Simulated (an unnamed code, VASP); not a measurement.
# RbSr3AlSi3 in VASP and in the unnamed code

```
CELL_PARAMETERS angstrom
6.26666 0.00000 0.00000
0.00000 6.26666 0.00000
0.00000 0.00000 6.26666
ATOMIC_POSITIONS crystal
Rb 0.50000 0.50000 0.50000
Sr 0.00000 0.50000 0.50000
Sr 0.50000 0.00000 0.50000
Sr 0.50000 0.50000 0.00000
Al 0.00000 0.00000 0.00000
Si 0.50000 0.00000 0.00000
Si 0.00000 0.50000 0.00000
Si 0.00000 0.00000 0.50000
```

Alike in both runs: task relaxation of cell and atoms; functional PBE; k mesh 6 × 6 × 6; occupations gaussian, width 0.1 eV; no spin polarisation.

|  | VASP | unnamed code |
| --- | --- | --- |
| version | VASP 6.6.1 | unnamed code |
| potentials or method | VASP PAW PBE potentials, release 64 (Rb_sv, Sr_sv, Al, Si) | scalar-relativistic, plane waves, PAW |
| plane-wave cutoff (eV) | 600 | 420 |
| valence electrons in the cell | 54 | 54 |

|  | VASP | unnamed code | unnamed code less VASP |
| --- | --- | --- | --- |
| gap on the k mesh at the Fermi level, each at its own relaxed structure (eV) | none | none | - |
| relaxed volume (Å³/atom) | 31.09 | 30.93 | -0.154 |
| relaxed length of the cell vector where the two differ most in proportion (Å) | 6.289 | 6.278 | -0.0104 |

A gap of «none» marks a metal or a gap that the smearing closes.

Run times:

- unnamed code: 39 s of wall time on 1 thread of an Arm Neoverse V1, started by `dft run input.yaml --threads 1 --pin off --max-ram 2048MiB --backend cpu --events-out ev --progress --plain --runs-dir out`.

Each time is that of a single run on a host shared with other jobs, which can slow it. The unnamed code's time covers its whole relaxation, of 3 steps. The unnamed code was a development build. These times show the scale of the cost.
